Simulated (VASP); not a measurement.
# TePb (Fm-3m) in VASP: single point with LDA

Aim: the single point of TePb with LDA.

Everything below comes from runs of VASP 6.6.1. Logs are shortened: lines on timing, memory, paths and dates and some standing lists are left out, and cuts for length are marked.

**1. The cell of the first run**

Symmetry: Fm-3m, No. 225, cubic system. The conventional cell has a = 6.454 Å, b = 6.454 Å, c = 6.454 Å, α = 90.00°, β = 90.00°, γ = 90.00°. Te (site symmetry m-3m) has 6 Pb at 3.23 Å within 4.2 Å. Within 4.2 Å of Pb (site symmetry m-3m) lie 6 Te at 3.23 Å.

**2. Single point, LDA**

Input file INCAR:

```
ALGO = Normal
EDIFF = 1E-6
ENCUT = 500
GGA = CA
GGA_COMPAT = False
ISIF = 2
ISMEAR = 0
LASPH = True
LCHARG = False
LREAL = False
LWAVE = False
NBANDS = 17
NELM = 120
PREC = Accurate
SIGMA = 0.1
```

Input file KPOINTS:

```
k-points
0
Gamma
  6 6 6
```

Input file POSCAR:

```
TePb
1.0
    0.0000000000      3.2270000000      3.2270000000
    3.2270000000      0.0000000000      3.2270000000
    3.2270000000      3.2270000000      0.0000000000
Te Pb
1 1
Direct
    0.5000000000      0.5000000000      0.5000000000
    0.0000000000      0.0000000000      0.0000000000
```

Potentials or basis: VASP PAW LDA potentials, release 64 (Te, Pb_d).

The run is started by

```console
$ cat potpaw_LDA.64/Te/POTCAR potpaw_LDA.64/Pb_d/POTCAR > POTCAR
$ mpirun -np 1 vasp_std > vasp.out
```

OUTCAR:

```text
EDIFF = 1E-6
   ENCUT = 500
   GGA = CA
   ISIF = 2
   ISMEAR = 0
   LASPH = True
   LREAL = False
   NELM = 120
   PREC = Accurate

 ion  position               nearest neighbor table
   1  0.500  0.500  0.500-   2 3.23   2 3.23   2 3.23   2 3.23   2 3.23   2 3.23
   2  0.000  0.000  0.000-   1 3.23   1 3.23   1 3.23   1 3.23   1 3.23   1 3.23

  LATTYP: Found a face centered cubic cell.
 ALAT       =     6.4540000000

  Lattice vectors:

 A1 = (   0.0000000000,   3.2270000000,   3.2270000000)
 A2 = (   3.2270000000,   0.0000000000,   3.2270000000)
 A3 = (   3.2270000000,   3.2270000000,   0.0000000000)

Analysis of symmetry for initial positions (statically):
=====================================================================
 Subroutine PRICEL returns:
 Original cell was already a primitive cell.

 Routine SETGRP: Setting up the symmetry group for a
 face centered cubic supercell.

 Subroutine GETGRP returns: Found 48 space group operations
 (whereof 48 operations were pure point group operations)
 out of a pool of 48 trial point group operations.

The static configuration has the point symmetry O_h .

Analysis of symmetry for dynamics (positions and initial velocities):
=====================================================================
 Subroutine PRICEL returns:
 Original cell was already a primitive cell.

 Routine SETGRP: Setting up the symmetry group for a
 face centered cubic supercell.

 Subroutine GETGRP returns: Found 48 space group operations
 (whereof 48 operations were pure point group operations)
 out of a pool of 48 trial point group operations.

The dynamic configuration has the point symmetry O_h .

 Subroutine INISYM returns: Found 48 space group operations
 (whereof 48 operations are pure point group operations),
 and found     1 'primitive' translations

----------------------------------------------------------------------------------------

                                     Primitive cell

  volume of cell :      67.2089

  direct lattice vectors                    reciprocal lattice vectors
     0.000000000  3.227000000  3.227000000    -0.154942671  0.154942671  0.154942671
     3.227000000  0.000000000  3.227000000     0.154942671 -0.154942671  0.154942671
     3.227000000  3.227000000  0.000000000     0.154942671  0.154942671 -0.154942671

  length of vectors
     4.563667166  4.563667166  4.563667166     0.268368579  0.268368579  0.268368579

  position of ions in fractional coordinates (direct lattice)
     0.500000000  0.500000000  0.500000000
     0.000000000  0.000000000  0.000000000

[... 68 lines left out ...]
   LREAL  =      F    real-space projection
   EDIFFG = 0.1E-04   stopping-criterion for IOM
   NSW    =      0    number of steps for IOM
   IBRION =     -1    ionic relax: 0-MD 1-quasi-New 2-CG
   NFREE  =      0    steps in history (QN), initial steepest desc. (CG)
   ISIF   =      2    stress and relaxation
   ISYM   =      2    0-nonsym 1-usesym 2-fastsym
   POTIM  = 0.5000    time-step for ionic-motion
   TEBEG  =    0.0;   TEEND  =   0.0 temperature during run
   PSTRESS=    0.0 pullay stress
   NELECT =      20.0000    total number of electrons
   NUPDOWN=      -1.0000    fix difference up-down
   EMIN   =  10.00;   EMAX   =-10.00  energy-range for DOS
   EFERMI =   0.00;   METHOD = LEGACY
   ISMEAR =     0;   SIGMA  =   0.10  broadening in eV -4-tet -1-fermi 0-gaus
   EFERMI_NEDOS =   21; number of points for ismear=-14 and -15
   IALGO  =     38    algorithm
   IMIX   =      4    mixing-type and parameters
     AMIX     =   0.40;   BMIX     =  1.00
     AMIX_MAG =   1.60;   BMIX_MAG =  1.00
  volume/ion in A,a.u.               =      33.60       226.77
  Fermi-wavevector in a.u.,A,eV,Ry     =   1.092972  2.065418 16.253366  1.194589
  Thomas-Fermi vector in A             =   2.229249
   LORBIT       =      0    0 simple, 1 ext, 2 COOP (PROOUT), +10 PAW based schemes
   GGA     = CA    functional components
   LHFCALC =     F    Hartree Fock is set to
   AEXX    =    0.0000 exact exchange contribution
   IVDW    =     0    specifies the selected vdW correction
   LEPSILON=     F    determine dielectric tensor
   LRPA    =     F    only Hartree local field effects (RPA)
 non-spin polarized calculation
 Gauss-broadening in eV      SIGMA  =   0.10
  energy-cutoff  :      500.00
  volume of cell :       67.21
 maximum number of plane-waves:      1724
 NGX is ok and might be reduce to    36

 number of electron      20.0000002 magnetization

 Free energy of the ion-electron system (eV)
  ---------------------------------------------------
  ext. energy  EPLUGINS =         0.00000000
  ---------------------------------------------------
  free energy    TOTEN  =        -8.76611961 eV

  energy without entropy =       -8.76611950  energy(sigma->0) =       -8.76611955

 E-fermi :   5.7751     XC(G=0):  -9.5912

 val. band max:        5.4608879961   @ k =   0.5000   0.0000   0.0000
 cond. band min:       6.0892238203   @ k =   0.5000   0.0000   0.0000
 fundamental gap:      0.6283358241
 Fermi energy:         5.7750522256

 k-point     1 :       0.0000    0.0000    0.0000
  band No.  band energies     occupation
      1     -11.2138      2.00000
      2     -11.2138      2.00000
      3     -11.1996      2.00000
      4     -11.1996      2.00000
      5     -11.1996      2.00000
      6      -6.6229      2.00000
[... 297 lines left out ...]
      4     -11.1825      2.00000
      5     -11.1726      2.00000
      6      -4.8123      2.00000
[... 9 lines left out ...]
     16      16.1651      0.00000
     17      16.9819      0.00000

------------------------ aborting loop because EDIFF is reached ----------------------------------------

  FORCE on cell =-STRESS in cart. coord.  units (eV):
  Direction    XX          YY          ZZ          XY          YZ          ZX
  --------------------------------------------------------------------------------------
  -------------------------------------------------------------------------------------
  Total       -0.6230533     -0.6230533     -0.6230533      0.0000000      0.0000000     -0.0000000
  in kB      -14.8528198    -14.8528198    -14.8528198      0.0000000      0.0000000     -0.0000000
  external PRESSURE =     -14.8528198 kB  Pullay stress =       0.0000000 kB

 VOLUME and BASIS-vectors are now :
 -----------------------------------------------------------------------------
  energy-cutoff  :      500.00
  volume of cell :       67.21
      direct lattice vectors                 reciprocal lattice vectors
     0.000000000  3.227000000  3.227000000    -0.154942671  0.154942671  0.154942671
     3.227000000  0.000000000  3.227000000     0.154942671 -0.154942671  0.154942671
     3.227000000  3.227000000  0.000000000     0.154942671  0.154942671 -0.154942671

 POSITION                                       TOTAL-FORCE (eV/Angst)
 -----------------------------------------------------------------------------------
      3.22700      3.22700      3.22700         0.000000      0.000000      0.000000
      0.00000      0.00000      0.00000        -0.000000     -0.000000     -0.000000
 -----------------------------------------------------------------------------------
    total drift:                               -0.000000      0.000000      0.000000

  FREE ENERGIE OF THE ION-ELECTRON SYSTEM (eV)
  ---------------------------------------------------
  free  energy   TOTEN  =        -8.7661196084 eV

  energy  without entropy=       -8.7661195004  energy(sigma->0) =       -8.76611955
```

It took 13 s on 1 thread of Intel Xeon 8481C, shared host; peak memory 0.18 GiB.

What came out:

```yaml
Free_energy: -8.7661 eV
Pressure: -1.5 GPa
Band_gap_on_the_k_mesh: 0.63 eV
```

Caveat: spin-orbit coupling is left out, which moves the levels of the heavy elements. A k mesh can miss the band edges.
